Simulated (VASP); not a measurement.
Au, 1 atom in the cell. The structure is cubic, space group Fm-3m (No. 225). The conventional cell has a = 4.070 Å, b = 4.070 Å, c = 4.070 Å, α = 90.00°, β = 90.00°, γ = 90.00°. Within 3.8 Å of Au (site symmetry m-3m) lie 12 Au at 2.88 Å. 

* Program: VASP 6.6.1
* Task: relaxation of volume and atoms at fixed shape
* Functional: PBE
* Potentials or basis: VASP PAW PBE potentials, release 64 (Au)
* Cutoff: 500 eV
* k mesh: 9 × 9 × 9
* Occupations: fermi-dirac, width 0.05 eV
* Spin: no spin polarisation
* Dipole correction: no
* Further INCAR settings: ALGO = Normal; EDIFF = 1e-07; IBRION = 2; EDIFFG = -0.01; NSW = 60; ISIF = 8

Potentials or basis: VASP PAW PBE potentials, release 64 (Au).

The run is started by

```bash
$ cat potpaw_PBE.64/Au/POTCAR > POTCAR
$ mpirun -np 1 vasp_std > vasp.out
```

Hardware: 1 thread of Intel Xeon 8481C (shared host).

Q: Estimate the wall time of this run.

A: It took 16 s on 1 thread of Intel Xeon 8481C, with other jobs on the host, peak memory 0.14 GiB. Counts: scf iterations 31, k points 35, ion steps 4.
